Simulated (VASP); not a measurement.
Set up this calculation in VASP 6.6.1, as the native input.

```yaml
Task: single point
Functional: r2SCAN
Potentials_or_basis: VASP PAW PBE potentials, release 64 (Pt)
Cutoff: 520 eV
k_mesh: 18 × 18 × 14
Occupations: gaussian, width 0.1 eV
Spin: no spin polarisation
Dipole_correction: no
Further_INCAR_settings: ALGO = Normal; EDIFF = 1e-06; NBANDS = 17
```

Pt:

```
Pt
1.0
     1.93071    1.93071    0.00000
    -1.93071    1.93071    0.00000
     0.00000    0.00000    4.05350
Pt
2
Direct
  0.00000 0.00000 0.00000
  0.50000 0.50000 0.50000
```

This cell differs from its parent crystal: biaxial strain in the a-b plane: -2.0 %, then relaxed in part.

One way to write it, as run:

POSCAR

```
Pt
1.0
    1.9307081735      1.9307081735      0.0000000000
   -1.9307081735      1.9307081735      0.0000000000
    0.0000000000      0.0000000000      4.0535023674
Pt
2
Direct
    0.0000000000      0.0000000000      0.0000000000
    0.5000000000      0.5000000000      0.5000000000
```

INCAR.step1

```
SYSTEM = Pt
  ALGO = Normal
  EDIFF = 1E-4
  ENCUT = 520
  GGA = PE
  ISMEAR = 0
  LASPH = .TRUE.
  LCHARG = .FALSE.
  LREAL = .FALSE.
  LWAVE = .TRUE.
  NBANDS = 17
  NELM = 60
  PREC = Accurate
  SIGMA = 0.1
```

INCAR.step2

```
SYSTEM = Pt
  ALGO = Normal
  EDIFF = 1E-6
  ENCUT = 520
  ISIF = 2
  ISMEAR = 0
  ISTART = 1
  LASPH = .TRUE.
  LCHARG = .FALSE.
  LMIXTAU = .TRUE.
  LREAL = .FALSE.
  LWAVE = .FALSE.
  METAGGA = R2SCAN
  NBANDS = 17
  NELM = 60
  PREC = Accurate
  SIGMA = 0.1
```

KPOINTS

```
k-points
0
G
  18 18 14
  0 0 0
```

Potentials or basis: VASP PAW PBE potentials, release 64 (Pt).

The run is started by

```console
$ cat potpaw_PBE.64/Pt/POTCAR > POTCAR
$ cp INCAR.step1 INCAR
$ mpirun -np 1 vasp_std > vasp.out
$ cp INCAR.step2 INCAR
$ mpirun -np 1 vasp_std > vasp.out
```

Results of the run:

```json
{"Pressure": "4.4 GPa", "Band gap on the k mesh": "zero (bands 10 and 11 overlap by 1.85 eV)"}
```

Caveat: the cell differs from its parent crystal (biaxial strain in the a-b plane: -2.0 %, then relaxed in part); the stress differs along the axes, from 1 to 6 GPa; the PAW data sets were made with another functional, which shifts forces and pressure a little; spin-orbit coupling is left out, which moves the levels of the heavy elements.

It took 14 min on 1 thread of Intel Xeon 8259CL, with other jobs on the host, peak memory 0.29 GiB.
